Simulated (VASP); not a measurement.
Runs of VASP 6.6.1 on Mg2Si. Symmetry: Fm-3m, No. 225, cubic system. The conventional cell has a = 6.338 Å, b = 6.338 Å, c = 6.338 Å, α = 90.00°, β = 90.00°, γ = 90.00°. Mg (site symmetry -43m) has 4 Si at 2.74 Å and 6 Mg at 3.17 Å within 3.6 Å. Within 3.6 Å of Si (site symmetry m-3m) lie 8 Mg at 2.74 Å. 

| level | potentials or basis | k mesh | cutoff (eV) | smearing | grid for exact exchange (PRECFOCK) | share of exact exchange | screening parameter | gap on the mesh (eV) | pressure (GPa) |
| --- | --- | --- | --- | --- | --- | --- | --- | --- | --- |
| HSE06 | VASP PAW PBE potentials, release 64 (Mg, Si) | 4 × 4 × 4 | 520 | gaussian 0.01 eV | Normal | 0.25 | 0.2079 1/Å | 0.57 | (a) |
| PBE | VASP PAW PBE potentials, release 64 (Mg, Si) | 6 × 6 × 6 | 600 | fermi-dirac 0.2 eV | - | - | - | 0.21 | 0.6 |
| LDA | VASP PAW LDA potentials, release 64 (Mg, Si) | 6 × 6 × 6 | 600 | gaussian 0.01 eV | - | - | - | (b) | -2.3 |
| PBE | VASP PAW PBE potentials, release 64 (Mg, Si) | 6 × 6 × 6 | 600 | gaussian 0.01 eV | - | - | - | 0.19 | 0.6 |
| PBE | VASP PAW PBE potentials, release 64 (Mg, Si) | 6 × 6 × 6, shifted | 600 | gaussian 0.01 eV | - | - | - | 0.44 | 0.6 |
| PBE | VASP PAW PBE potentials, release 64 (Mg, Si) | 6 × 6 × 6 | 600 | gaussian 0.001 eV | - | - | - | 0.19 | 0.6 |
| HSE06 | VASP PAW PBE potentials, release 64 (Mg, Si) | 2 × 2 × 2 | 520 | gaussian 0.01 eV | Normal | 0.25 | 0.2079 1/Å | 0.65 | 1.1 |
| PBE | VASP PAW PBE potentials, release 64 (Mg, Si) | 6 × 6 × 6 | 600 | fermi-dirac 0.05 eV | - | - | - | 0.19 | 0.5 |
| PBE-based screened hybrid with 30 % exact exchange | VASP PAW PBE potentials, release 64 (Mg, Si) | 4 × 4 × 4 | 520 | gaussian 0.01 eV | Normal | 0.3 | 0.5 1/Å | 0.33 | 0.1 |
| PBE+D4 | VASP PAW PBE potentials, release 64 (Mg, Si) | 6 × 6 × 6 | 600 | gaussian 0.01 eV | - | - | - | 0.19 | -1.1 |
| PBE | VASP PAW PBE potentials, release 64 (Mg, Si) | 6 × 6 × 6 | 600 | methfessel-paxton 0.001 eV | - | - | - | 0.19 | 0.6 |

Alike in all rows: task single point; no spin polarisation; cell as given.

Problem. Estimate the missing entries.

Solution. (a) -0.2; (b) 0.15.

Caveats: some runs use coarse meshes; semilocal functionals underestimate gaps, and a narrow one can read as zero (at least some runs); the PAW data sets were made with another functional, which shifts forces and pressure a little (at least some runs); a shifted mesh leaves out Γ, where band edges can lie (at least some runs).

A k mesh can miss the band edges.

Cost: 11 timed runs behind this (inputs of 3 atoms) took 9 s to 5.2 min of wall time each (median 17 s), on one MPI rank of Intel Xeon 8259CL. Of these: LDA single point, 9 s; PBE+D4 single point, 12 s; PBE single point (6 runs), 12 s to 3.8 min each; HSE06 single point (2 runs), 46 s to 4.9 min each. Launch command: `mpirun -np 1 vasp_std > vasp.out`. The times give a sense of scale, and aren't a controlled comparison. The hosts were shared, so the times are rough.
